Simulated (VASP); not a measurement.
# Rh (Cmcm) in VASP: single point with PBEsol+U

Aim: the single point of Rh with PBEsol+U.

All numbers are computed with VASP 6.6.1; they aren't measurements. Logs are shortened: lines on timing, memory, paths and dates and some standing lists are left out, and cuts for length are marked.

**1. The cell of the first run**

It takes space group Cmcm (No. 63, orthorhombic). The conventional cell has a = 3.803 Å, b = 3.803 Å, c = 3.803 Å, α = 90.00°, β = 90.00°, γ = 90.00°. Within 3.5 Å of Rh (site symmetry m2m) lie 12 Rh at 2.63 to 2.75 Å.

**2. Single point, PBEsol+U**

The input, INCAR:

```
SYSTEM = Rh
PREC = Accurate
ENCUT = 520
EDIFF = 1E-6
ISMEAR = 1
SIGMA = 0.15
LREAL = .FALSE.
LASPH = .TRUE.
NELM = 150
ALGO = Normal
ISIF = 2
LWAVE = .FALSE.
LCHARG = .TRUE.
LMAXMIX = 4
LDAU = .TRUE.
LDAUTYPE = 2
LDAUL = 2
LDAUU = 4
LDAUJ = 0
LDAUPRINT = 1
GGA = PS
LELF = .TRUE.
LVHAR = .TRUE.
NBANDS = 22
```

The input, KPOINTS:

```
regular mesh
0
G
  18 18 12
  0 0 0
```

The input, POSCAR:

```
Rh
1.0
    0.0000000000     -1.9015500000     -1.9015500000
    0.0000000000      1.9015500000     -1.9015500000
    3.8031000000      0.0000000000      0.0000000000
Rh
2
Direct
    0.4881675475      0.5118324525      0.5000000000
    0.0118324525     -0.0118324525      0.0000000000
```

Potentials or basis: VASP PAW PBE potentials, release 64 (Rh_pv).

Launch:

```bash
> cat potpaw_PBE.64/Rh_pv/POTCAR > POTCAR
> mpirun -np 1 vasp_std > vasp.out
```

OUTCAR:

```text
SYSTEM = Rh
   PREC = Accurate
   ENCUT = 520
   EDIFF = 1E-6
   ISMEAR = 1
   LREAL = .FALSE.
   LASPH = .TRUE.
   NELM = 150
   ISIF = 2
   GGA = PS

 ion  position               nearest neighbor table
   1  0.488  0.512  0.500-   2 2.63   2 2.63   2 2.69   2 2.69   2 2.69   2 2.69   2 2.75   2 2.75

   2  0.012  0.988  0.000-   1 2.63   1 2.63   1 2.69   1 2.69   1 2.69   1 2.69   1 2.75   1 2.75

  LATTYP: Found a simple tetragonal cell.
 ALAT       =     2.6891977995
 C/A-ratio  =     1.4142135624

  Lattice vectors:

 A1 = (   0.0000000000,  -1.9015500000,  -1.9015500000)
 A2 = (   0.0000000000,   1.9015500000,  -1.9015500000)
 A3 = (   3.8031000000,   0.0000000000,   0.0000000000)

Analysis of symmetry for initial positions (statically):
=====================================================================
 Subroutine PRICEL returns:
 Original cell was already a primitive cell.

 Routine SETGRP: Setting up the symmetry group for a
 simple tetragonal supercell.

 Subroutine GETGRP returns: Found  8 space group operations
 (whereof  4 operations were pure point group operations)
 out of a pool of 16 trial point group operations.

The static configuration has the point symmetry C_2v.
 The point group associated with its full space group is D_2h.

Analysis of symmetry for dynamics (positions and initial velocities):
=====================================================================
 Subroutine PRICEL returns:
 Original cell was already a primitive cell.

 Routine SETGRP: Setting up the symmetry group for a
 simple tetragonal supercell.

 Subroutine GETGRP returns: Found  8 space group operations
 (whereof  4 operations were pure point group operations)
 out of a pool of 16 trial point group operations.

The dynamic configuration has the point symmetry C_2v.
 The point group associated with its full space group is D_2h.

 Subroutine INISYM returns: Found  8 space group operations
 (whereof  4 operations are pure point group operations),
 and found     1 'primitive' translations

----------------------------------------------------------------------------------------

                                     Primitive cell

  volume of cell :      27.5032

  direct lattice vectors                    reciprocal lattice vectors
     0.000000000 -1.901550000 -1.901550000     0.000000000 -0.262943388 -0.262943388
     0.000000000  1.901550000 -1.901550000     0.000000000  0.262943388 -0.262943388
     3.803100000  0.000000000  0.000000000     0.262943388  0.000000000  0.000000000

  length of vectors
     2.689197800  2.689197800  3.803100000     0.371858106  0.371858106  0.262943388

  position of ions in fractional coordinates (direct lattice)
     0.488167547  0.511832453  0.500000000
     0.011832453  0.988167547  0.000000000

  ion indices of the primitive-cell ions
   primitive index   ion index
                 1           1
                 2           2

----------------------------------------------------------------------------------------

 KPOINTS: regular mesh

Automatic generation of k-mesh.
 Grid dimensions read from file:
 generate k-points for:   18   18   12

 Generating k-lattice:

  Cartesian coordinates                     Fractional coordinates (reciprocal lattice)
     0.000000000 -0.014607966 -0.014607966     0.055555556  0.000000000  0.000000000
     0.000000000  0.014607966 -0.014607966     0.000000000  0.055555556  0.000000000
     0.021911949  0.000000000  0.000000000     0.000000000  0.000000000  0.083333333

  Length of vectors
     0.020658784  0.020658784  0.021911949

  Shift w.r.t. Gamma in fractional coordinates (k-lattice)
     0.000000000  0.000000000  0.000000000

 Subroutine IBZKPT returns following result:
 ===========================================

 Found    637 irreducible k-points:

 Following reciprocal coordinates:
            Coordinates               Weight
  0.000000  0.000000  0.000000      1.000000
  0.055556  0.000000  0.000000      4.000000
  0.111111  0.000000  0.000000      4.000000
  0.166667  0.000000  0.000000      4.000000
  0.222222  0.000000  0.000000      4.000000
  0.277778  0.000000  0.000000      4.000000
[... 16 lines left out ...]
  0.388889  0.055556  0.000000      4.000000
 -0.055556  0.388889  0.000000      4.000000
 [... further k-points ...]
[... 17 lines left out ...]
   NELM   =    150;   NELMIN=  2; NELMDL= -5     # of ELM steps
   EDIFF  = 0.1E-05   stopping-criterion for ELM
   LREAL  =      F    real-space projection
   EDIFFG = 0.1E-04   stopping-criterion for IOM
   NSW    =      0    number of steps for IOM
   IBRION =     -1    ionic relax: 0-MD 1-quasi-New 2-CG
   NFREE  =      0    steps in history (QN), initial steepest desc. (CG)
   ISIF   =      2    stress and relaxation
   ISYM   =      2    0-nonsym 1-usesym 2-fastsym
   POTIM  = 0.5000    time-step for ionic-motion
   TEBEG  =    0.0;   TEEND  =   0.0 temperature during run
   PSTRESS=    0.0 pullay stress
   NELECT =      30.0000    total number of electrons
   NUPDOWN=      -1.0000    fix difference up-down
   EMIN   =  10.00;   EMAX   =-10.00  energy-range for DOS
   EFERMI =   0.00;   METHOD = LEGACY
   ISMEAR =     1;   SIGMA  =   0.15  broadening in eV -4-tet -1-fermi 0-gaus
   EFERMI_NEDOS =   21; number of points for ismear=-14 and -15
   IALGO  =     38    algorithm
   IMIX   =      4    mixing-type and parameters
     AMIX     =   0.40;   BMIX     =  1.00
     AMIX_MAG =   1.60;   BMIX_MAG =  1.00
  volume/ion in A,a.u.               =      13.75        92.80
  Fermi-wavevector in a.u.,A,eV,Ry     =   1.685211  3.184586 38.639656  2.839935
  Thomas-Fermi vector in A             =   2.768095
   LORBIT       =      0    0 simple, 1 ext, 2 COOP (PROOUT), +10 PAW based schemes
 LDA+U is selected, type is set to LDAUTYPE =  2
   angular momentum for each species LDAUL =     2
   U (eV)           for each species LDAUU =   4.0
   J (eV)           for each species LDAUJ =   0.0
   GGA     = PS    functional components
   LHFCALC =     F    Hartree Fock is set to
   AEXX    =    0.0000 exact exchange contribution
   IVDW    =     0    specifies the selected vdW correction
   LEPSILON=     F    determine dielectric tensor
   LRPA    =     F    only Hartree local field effects (RPA)
 non-spin polarized calculation
 Methfessel and Paxton  Order N= 1 SIGMA  =   0.15
  energy-cutoff  :      520.00
  volume of cell :       27.50
 maximum number of plane-waves:       776
   NGX = 11   NGY = 11   NGZ = 15

atom =   1  type =  1  l = 2

 onsite density matrix

spin component  1

  0.6713  0.0000  0.0000  0.0000  0.0000
  0.0000  0.6689  0.0000  0.0000  0.0000
  0.0000  0.0000  0.8117  0.0000  0.0025
  0.0000  0.0000  0.0000  0.6724  0.0000
  0.0000  0.0000  0.0025  0.0000  0.8086

spin component  2

  0.6713  0.0000  0.0000  0.0000  0.0000
  0.0000  0.6689  0.0000  0.0000  0.0000
  0.0000  0.0000  0.8117  0.0000  0.0025
  0.0000  0.0000  0.0000  0.6724  0.0000
  0.0000  0.0000  0.0025  0.0000  0.8086

 occupancies and eigenvectors

  o =  0.6689  v =  0.0000  1.0000  0.0000  0.0000  0.0000  0.0000  0.0000  0.0000  0.0000  0.0000      0.0000  0.0000  0.0000  0.0000  0.0000  0.0000  0.0000  0.0000  0.0000  0.0000
  o =  0.6689  v =  0.0000  0.0000  0.0000  0.0000  0.0000  0.0000  1.0000  0.0000  0.0000  0.0000      0.0000  0.0000  0.0000  0.0000  0.0000  0.0000  0.0000  0.0000  0.0000  0.0000
  o =  0.6713  v =  0.0000  0.0000  0.0000  0.0000  0.0000  1.0000  0.0000  0.0000  0.0000  0.0000      0.0000  0.0000  0.0000  0.0000  0.0000  0.0000  0.0000  0.0000  0.0000  0.0000
  o =  0.6713  v =  1.0000  0.0000  0.0000  0.0000  0.0000  0.0000  0.0000  0.0000  0.0000  0.0000      0.0000  0.0000  0.0000  0.0000  0.0000  0.0000  0.0000  0.0000  0.0000  0.0000
  o =  0.6724  v =  0.0000  0.0000  0.0000 -1.0000 -0.0000  0.0000  0.0000  0.0000  0.0000  0.0000      0.0000  0.0000  0.0000  0.0000  0.0000  0.0000  0.0000  0.0000  0.0000  0.0000
  o =  0.6724  v =  0.0000  0.0000  0.0000  0.0000  0.0000  0.0000  0.0000  0.0000 -1.0000 -0.0000      0.0000  0.0000  0.0000  0.0000  0.0000  0.0000  0.0000  0.0000  0.0000  0.0000
  o =  0.8072  v =  0.0000  0.0000 -0.4870 -0.0000  0.8734  0.0000  0.0000  0.0000  0.0000  0.0000      0.0000  0.0000  0.0000  0.0000  0.0000  0.0000  0.0000  0.0000  0.0000  0.0000
  o =  0.8072  v =  0.0000  0.0000  0.0000  0.0000  0.0000  0.0000  0.0000 -0.4870 -0.0000  0.8734      0.0000  0.0000  0.0000  0.0000  0.0000  0.0000  0.0000  0.0000  0.0000  0.0000
  o =  0.8130  v =  0.0000  0.0000  0.0000  0.0000  0.0000  0.0000  0.0000 -0.8734  0.0000 -0.4870      0.0000  0.0000  0.0000  0.0000  0.0000  0.0000  0.0000  0.0000  0.0000  0.0000
  o =  0.8130  v =  0.0000  0.0000 -0.8734  0.0000 -0.4870  0.0000  0.0000  0.0000  0.0000  0.0000      0.0000  0.0000  0.0000  0.0000  0.0000  0.0000  0.0000  0.0000  0.0000  0.0000

atom =   2  type =  1  l = 2

 onsite density matrix

spin component  1

  0.6713  0.0000  0.0000  0.0000  0.0000
  0.0000  0.6689  0.0000  0.0000  0.0000
  0.0000  0.0000  0.8117  0.0000  0.0025
  0.0000  0.0000  0.0000  0.6724  0.0000
  0.0000  0.0000  0.0025  0.0000  0.8086

spin component  2

  0.6713  0.0000  0.0000  0.0000  0.0000
  0.0000  0.6689  0.0000  0.0000  0.0000
  0.0000  0.0000  0.8117  0.0000  0.0025
  0.0000  0.0000  0.0000  0.6724  0.0000
  0.0000  0.0000  0.0025  0.0000  0.8086

 occupancies and eigenvectors

  o =  0.6689  v =  0.0000  1.0000  0.0000  0.0000  0.0000  0.0000  0.0000  0.0000  0.0000  0.0000      0.0000  0.0000  0.0000  0.0000  0.0000  0.0000  0.0000  0.0000  0.0000  0.0000
  o =  0.6689  v =  0.0000  0.0000  0.0000  0.0000  0.0000  0.0000  1.0000  0.0000  0.0000  0.0000      0.0000  0.0000  0.0000  0.0000  0.0000  0.0000  0.0000  0.0000  0.0000  0.0000
  o =  0.6713  v =  0.0000  0.0000  0.0000  0.0000  0.0000  1.0000  0.0000  0.0000  0.0000  0.0000      0.0000  0.0000  0.0000  0.0000  0.0000  0.0000  0.0000  0.0000  0.0000  0.0000
  o =  0.6713  v =  1.0000  0.0000  0.0000  0.0000  0.0000  0.0000  0.0000  0.0000  0.0000  0.0000      0.0000  0.0000  0.0000  0.0000  0.0000  0.0000  0.0000  0.0000  0.0000  0.0000
  o =  0.6724  v =  0.0000  0.0000 -0.0000 -1.0000  0.0000  0.0000  0.0000  0.0000  0.0000  0.0000      0.0000  0.0000  0.0000  0.0000  0.0000  0.0000  0.0000  0.0000  0.0000  0.0000
  o =  0.6724  v =  0.0000  0.0000  0.0000  0.0000  0.0000  0.0000  0.0000 -0.0000 -1.0000  0.0000      0.0000  0.0000  0.0000  0.0000  0.0000  0.0000  0.0000  0.0000  0.0000  0.0000
  o =  0.8072  v =  0.0000  0.0000 -0.4870  0.0000  0.8734  0.0000  0.0000  0.0000  0.0000  0.0000      0.0000  0.0000  0.0000  0.0000  0.0000  0.0000  0.0000  0.0000  0.0000  0.0000
  o =  0.8072  v =  0.0000  0.0000  0.0000  0.0000  0.0000  0.0000  0.0000 -0.4870  0.0000  0.8734      0.0000  0.0000  0.0000  0.0000  0.0000  0.0000  0.0000  0.0000  0.0000  0.0000
  o =  0.8130  v =  0.0000  0.0000  0.0000  0.0000  0.0000  0.0000  0.0000 -0.8734 -0.0000 -0.4870      0.0000  0.0000  0.0000  0.0000  0.0000  0.0000  0.0000  0.0000  0.0000  0.0000
  o =  0.8130  v =  0.0000  0.0000 -0.8734 -0.0000 -0.4870  0.0000  0.0000  0.0000  0.0000  0.0000      0.0000  0.0000  0.0000  0.0000  0.0000  0.0000  0.0000  0.0000  0.0000  0.0000

 number of electron      30.0000006 magnetization

 Free energy of the ion-electron system (eV)
  ---------------------------------------------------
  ext. energy  EPLUGINS =         0.00000000
  ---------------------------------------------------
  free energy    TOTEN  =        -8.25108918 eV

  energy without entropy =       -8.25157924  energy(sigma->0) =       -8.25125254

 E-fermi :  11.1001     XC(G=0): -14.1689

 val. band max:       11.0983015167   @ k =  -0.1667   0.3333   0.1667
 cond. band min:      11.1004130765   @ k =   0.2222   0.1667   0.2500
 fundamental gap:      0.0021115598
 Fermi energy:        11.1001425568

 k-point     1 :       0.0000    0.0000    0.0000
  band No.  band energies     occupation
      1     -35.0327      2.00000
      2     -34.5947      2.00000
      3     -34.5844      2.00000
      4     -34.3191      2.00000
      5     -34.3164      2.00000
      6     -34.3157      2.00000
[... 589 lines left out ...]
     21      26.7036      0.00000
     22      28.1067      0.00000

 [... further k-points ...]

------------------------ aborting loop because EDIFF is reached ----------------------------------------

  FORCE on cell =-STRESS in cart. coord.  units (eV):
  Direction    XX          YY          ZZ          XY          YZ          ZX
  --------------------------------------------------------------------------------------
  -------------------------------------------------------------------------------------
  Total       -1.9949795     -2.0492087     -2.2180433      0.0000000      0.0000000      0.0000000
  in kB     -116.2159589   -119.3750386   -129.2103702      0.0000000      0.0000000      0.0000000
  external PRESSURE =    -121.6004559 kB  Pullay stress =       0.0000000 kB

 VOLUME and BASIS-vectors are now :
 -----------------------------------------------------------------------------
  energy-cutoff  :      520.00
  volume of cell :       27.50
      direct lattice vectors                 reciprocal lattice vectors
     0.000000000 -1.901550000 -1.901550000     0.000000000 -0.262943388 -0.262943388
     0.000000000  1.901550000 -1.901550000     0.000000000  0.262943388 -0.262943388
     3.803100000  0.000000000  0.000000000     0.262943388  0.000000000  0.000000000

 POSITION                                       TOTAL-FORCE (eV/Angst)
 -----------------------------------------------------------------------------------
      1.90155      0.04500     -1.90155         0.000000     -0.502262      0.000000
      0.00000      1.85655     -1.90155         0.000000      0.502262      0.000000
 -----------------------------------------------------------------------------------
    total drift:                                0.000000     -0.000000      0.000000

  FREE ENERGIE OF THE ION-ELECTRON SYSTEM (eV)
  ---------------------------------------------------
  free  energy   TOTEN  =        -8.2510891817 eV

  energy  without entropy=       -8.2515792444  energy(sigma->0) =       -8.25125254
```

It took 6.9 min on 1 thread of Intel Xeon 8259CL, shared host; peak memory 0.38 GiB.

What came out:

```yaml
Free_energy: -8.2511 eV
Pressure: -12.2 GPa
Largest_force: 0.502 eV/Å
Band_gap_on_the_k_mesh: zero (bands 15 and 16 overlap by 2.45 eV)
```

Forces on the atoms (eV/Å):
```
Rh   0.000 -0.502  0.000
Rh   0.000  0.502  0.000
```

Eigenvalues of the final occupation matrices:
| site | spin | trace | eigenvalues |
| --- | --- | --- | --- |
| site 1 d | 1 | 3.63 | 0.67 0.67 0.67 0.81 0.81 |
| site 1 d | 2 | 3.63 | 0.67 0.67 0.67 0.81 0.81 |
| site 2 d | 1 | 3.63 | 0.67 0.67 0.67 0.81 0.81 |
| site 2 d | 2 | 3.63 | 0.67 0.67 0.67 0.81 0.81 |

Caveat: the cell stands under tension; the PAW data sets were made with another functional, which shifts forces and pressure a little; U without spin polarisation on a metal has little footing; the U is typed as a test and isn't derived for this compound.
